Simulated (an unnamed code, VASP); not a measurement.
# ZnHgO2 in VASP and in the unnamed code

File POSCAR:

```
ZnHgO2
1.0
    3.3593264622      0.0000000000      0.0000000000
    0.0000000000      3.3593264622      0.0000000000
    0.0000000000      0.0000000000      5.2444904489
Zn O Hg
1 2 1
Direct
    0.0000000000      0.0000000000      0.0000000000
    0.0000000000      0.5000000000      0.2034319238
    0.5000000000      0.0000000000      0.7965680762
    0.5000000000      0.5000000000      0.5000000000
```

The input INCAR.step1:

```
ALGO = Normal
EDIFF = 1E-4
ENCUT = 520
GGA = PE
ISMEAR = -1
LASPH = True
LCHARG = False
LREAL = False
LWAVE = True
NBANDS = 26
NELM = 80
PREC = Accurate
SIGMA = 0.02
```

INCAR.step2

```
ALGO = Normal
EDIFF = 1E-7
ENCUT = 520
ISIF = 2
ISMEAR = -1
ISTART = 1
LASPH = True
LCHARG = False
LMIXTAU = True
LREAL = False
LWAVE = False
METAGGA = R2SCAN
NBANDS = 26
NELM = 80
PREC = Accurate
SIGMA = 0.02
```

File KPOINTS:

```
k-points
0
Gamma
  6 6 4
```

Input for the unnamed code:

```yaml
crystal:
  lattice:
    - [3.3593264622, 0.0, 0.0]
    - [0.0, 3.3593264622, 0.0]
    - [0.0, 0.0, 5.2444904489]
  atoms:
    - { symbol: Zn, position: [0.0, 0.0, 0.0] }
    - { symbol: O, position: [0.0, 0.5, 0.2034319238] }
    - { symbol: Hg, position: [0.5, 0.5, 0.5] }
    - { symbol: O, position: [0.5, 0.0, 0.7965680762] }
kpoints:
  mp_grid: { grid: [6, 6, 4] }
hamiltonian:
  xc: r2scan
scf:
  occupations: { method: fermi_dirac, width: 0.02 }
  n_extra_bands: 5
output:
  forces: true
  stress: true
  eigenvalues: true
```

Alike in both runs: task single point; functional r2SCAN; k mesh 6 × 6 × 4; occupations fermi-dirac, width 0.02 eV; no spin polarisation.

|  | VASP | unnamed code |
| --- | --- | --- |
| version | VASP 6.6.1 | unnamed code |
| potentials or method | VASP PAW PBE potentials, release 64 (Zn, O, Hg) | plane waves, PAW |
| plane-wave cutoff (eV) | 520 | 500 |
| valence electrons in the cell | 36 | 44 |

The unnamed code gave:

| Quantity | Value |
| --- | --- |
| pressure (GPa) | -3.4 |
| rms of the force components (eV/Å) | 0.006 |

**Question.** Which values does VASP return?

**Answer.** Pressure (GPa): -2.4; rms of the force components (eV/Å): 0.018.

VASP's potentials were made for PBE, not for r2SCAN. The functional is the same, so the differences come from potentials, cutoffs and numerics. VASP's potentials hold 36 valence electrons a cell and the unnamed code's 44, so a difference there can come from the potentials and not from the codes.

Spin-orbit coupling is off throughout.

Run times:

- unnamed code: 7.1 s of wall time on 2 threads of an Arm Neoverse V1, started by `dft run input.yaml --threads 2 --pin off --max-ram 2764MiB --backend cpu --events-out ev --progress --plain --runs-dir out`.

Each run was timed once on a host shared with other jobs, which can slow it. A run may also have computed things that aren't shown. The unnamed code was a development build.
